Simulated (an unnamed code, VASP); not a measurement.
One calculation of Sb, two programs

File INCAR:

```
PREC = Accurate
ENCUT = 600
EDIFF = 1E-6
ISMEAR = 0
SIGMA = 0.1
LREAL = False
LASPH = True
NELM = 80
ALGO = Normal
ISIF = 3
LWAVE = False
LCHARG = False
GGA = PE
IBRION = 2
NSW = 90
EDIFFG = -0.04
```

The input KPOINTS:

```
Automatic mesh
0
Gamma
  2 2 6
```

The input POSCAR:

```
Sb
1.0
    7.5612471300      0.0000000000      0.0000000000
    0.0000000000      7.5612471300      0.0000000000
    0.0000000000      0.0000000000      2.7725920800
Sb
6
Direct
    0.1767953900      0.3232046100      0.0000000000
    0.3232046100      0.8232046100      0.0000000000
    0.8232046100      0.6767953900      0.0000000000
    0.6767953900      0.1767953900      0.0000000000
    0.0000000000      0.0000000000      0.0000000000
    0.5000000000      0.5000000000      0.0000000000
```

Input for the unnamed code:

```yaml
crystal:
  lattice:
    - [7.56124713, 0.0, 0.0]
    - [0.0, 7.56124713, 0.0]
    - [0.0, 0.0, 2.77259208]
  atoms:
    - { symbol: Sb, position: [0.17679539, 0.32320461, 0.0] }
    - { symbol: Sb, position: [0.32320461, 0.82320461, 0.0] }
    - { symbol: Sb, position: [0.82320461, 0.67679539, 0.0] }
    - { symbol: Sb, position: [0.67679539, 0.17679539, 0.0] }
    - { symbol: Sb, position: [0.0, 0.0, 0.0] }
    - { symbol: Sb, position: [0.5, 0.5, 0.0] }
basis:
  ecutwfc: 420
kpoints:
  mp_grid: { grid: [2, 2, 6] }
hamiltonian:
  xc: pbe
scf:
  occupations: { method: gaussian, width: 0.1 }
  lower_state_search: "off"
output:
  forces: true
  stress: true
  eigenvalues: true
relax:
  adjacent_minimum: "off"
  f_tol: 0.04
  max_steps: 70
  cell: { stress_tol: 0.4 }
```

Alike in both runs: task relaxation of cell and atoms; functional PBE; k mesh 2 × 2 × 6; occupations gaussian, width 0.1 eV; no spin polarisation.

|  | VASP | unnamed code |
| --- | --- | --- |
| version | VASP 6.6.1 | unnamed code |
| potentials or method | VASP PAW PBE potentials, release 64 (Sb), cutoff 600 eV | scalar-relativistic, plane waves, PAW |
| valence electrons in the cell | 30 | 90 |

```csv
,VASP,unnamed code,unnamed code less VASP
"gap on the k mesh at the Fermi level, each at its own relaxed structure (eV)",none,none,-
relaxed volume (Å³/atom),33.34,33.23,-0.112
relaxed cell length with the largest relative difference (Å),8.027,8.016,-0.0108
```

A gap of «none» marks a metal or a gap that the smearing closes. VASP's potentials hold 30 valence electrons a cell and the unnamed code's 90, so a difference there can come from the potentials and not from the codes.

The k mesh is coarse, so the values compare programs but aren't converged. Spin-orbit coupling is off throughout. Noted on VASP's run: the volume moved by over 15 %.

Cost of the runs:

|  | unnamed code | VASP |
| --- | --- | --- |
| wall time | 70 s | not given |
| run on | 1 thread | 1 core |
| processor | Arm Neoverse V1 | Intel Xeon 6975P-C (Granite Rapids) |
| launch command | `dft run input.yaml --threads 1 --pin off --max-ram 2560MiB --backend cpu --events-out ev --progress --plain --runs-dir out` | `mpirun -np 1 vasp_std > vasp.out` |

Each time is that of a single run on a host shared with other jobs, which can slow it. The unnamed code's time covers its whole relaxation, of 8 steps. The unnamed code was a development build.
